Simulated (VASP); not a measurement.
**Cs3TlN2: single point with PBE**

Crystal: Cs3TlN2.

```
Cs Tl N
1.0
     5.69426    0.00000    0.00000
    -2.84713    4.93138    0.00000
     0.00000    0.00000    9.70588
Cs Tl N
3 1 2
Direct
  0.33333 0.66667 0.25696
  0.66667 0.33333 0.74304
  0.00000 0.00000 0.00000
  0.00000 0.00000 0.50000
  0.00000 0.00000 0.77853
  0.00000 0.00000 0.22147
```

The cell was generated, and may not be a known phase.

```
Program             : VASP 6.6.1
Task                : single point
Functional          : PBE
Potentials or basis : VASP PAW PBE potentials, release 64 (Cs_sv, Tl_d, N)
Cutoff              : 600 eV
k mesh              : 3 × 3 × 1
Occupations         : gaussian, width 0.15 eV
Spin                : no spin polarisation
```

| Property | Result |
| --- | --- |
| Pressure | 0.2 GPa |
| Largest force | 0.244 eV/Å |
| Band gap on the k mesh | 0.65 eV (least direct gap 0.77 eV) |

Forces on the atoms (eV/Å):
```
Cs   0.000  0.000  0.047
Cs   0.000  0.000 -0.047
Cs   0.000  0.000  0.000
Tl   0.000  0.000  0.000
N    0.000  0.000 -0.244
N    0.000  0.000  0.244
```

Stress tensor (GPa, compression positive):
```
0.03 0.00 0.00
0.00 0.03 0.00
0.00 0.00 0.50
```

Levels at points of the mesh, in eV from the valence-band top:
```csv
k point,band 23,band 24,band 25,band 26,band 27,band 28
"(0.00, 0.00, 0.00)",-0.41,-0.41,-0.12,0.65,1.01,2.06
```

Wall time 82 s on 1 thread of Intel Xeon 8481C, on a shared host, peak memory 0.46 GiB.

Caveat: the k points lie up to 0.65 Å⁻¹ apart; spin-orbit coupling is left out, which moves the levels of the heavy elements. A k mesh can miss the band edges.
